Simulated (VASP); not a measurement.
Here is a VASP 6.6.1 calculation.

File POSCAR:

```
NiO
1.0
    0.0000000000      2.1120146539      2.1120146539
    2.1120146539      0.0000000000      2.1120146539
    2.1120146539      2.1120146539      0.0000000000
Ni O
1 1
Direct
    0.0669604048      0.0000000000      0.0000000000
    0.5000000000      0.5000000000      0.5000000000
```

The input INCAR.step1:

```
PREC = Accurate
ENCUT = 520
ISMEAR = 0
SIGMA = 0.05
LREAL = F
LASPH = T
NELM = 150
ISPIN = 2
MAGMOM = 1.96 0.17
LMAXMIX = 4
LDAU = T
LDAUTYPE = 2
LDAUL = 2 -1
LDAUU = 6.2 0
LDAUJ = 0 0
NBANDS = 19
GGA = PE
ALGO = Normal
EDIFF = 1E-4
LWAVE = T
LCHARG = F
```

INCAR.step2

```
PREC = Accurate
ENCUT = 520
EDIFF = 1E-6
ISMEAR = 0
SIGMA = 0.05
LREAL = F
LASPH = T
NELM = 150
ALGO = Normal
ISIF = 2
LWAVE = F
LCHARG = T
ISPIN = 2
MAGMOM = 1.96 0.17
LORBIT = 11
LMAXMIX = 4
LDAU = T
LDAUTYPE = 2
LDAUL = 2 -1
LDAUU = 6.2 0
LDAUJ = 0 0
LDAUPRINT = 1
METAGGA = R2SCAN
LMIXTAU = T
LELF = T
LVHAR = T
NBANDS = 19
ISTART = 1
```

File KPOINTS:

```
Automatic mesh
0
Gamma
  10 10 10
```

Potentials or basis: VASP PAW PBE potentials, release 64 (Ni, O).

Run with:

```bash
$ cat potpaw_PBE.64/Ni/POTCAR potpaw_PBE.64/O/POTCAR > POTCAR
$ cp INCAR.step1 INCAR
$ mpirun -np 1 vasp_std > vasp.out
$ cp INCAR.step2 INCAR
$ mpirun -np 1 vasp_std > vasp.out
```

Question: Predict the pressure.

Answer: -4.6 GPa.

Question: Estimate the largest force.

Answer: 1.091 eV/Å.

Question: Predict the band gap on the k mesh.

Answer: 3.14 eV (least direct gap 3.80 eV).

Stress tensor (GPa, compression positive):
```
-9.60  0.00  0.00
 0.00 -2.17 -0.98
 0.00 -0.98 -2.17
```

Caveat: the cell differs from its parent crystal (all Ni atoms moved -0.200 Å, as atom 1 towards its neighbour atom 1 (Ni) at 2.987 Å); the stress differs along the axes, from -10 to -2 GPa; the PAW data sets were made with another functional, which shifts forces and pressure a little; a cell with one magnetic atom can't hold antiferromagnetic order, which such compounds often take. A k mesh can miss the band edges.

The r2SCAN+U single point behind this (2 atoms in its input) took 9.8 min of wall time on one MPI rank of Intel Xeon 8259CL. The host was shared with other jobs.
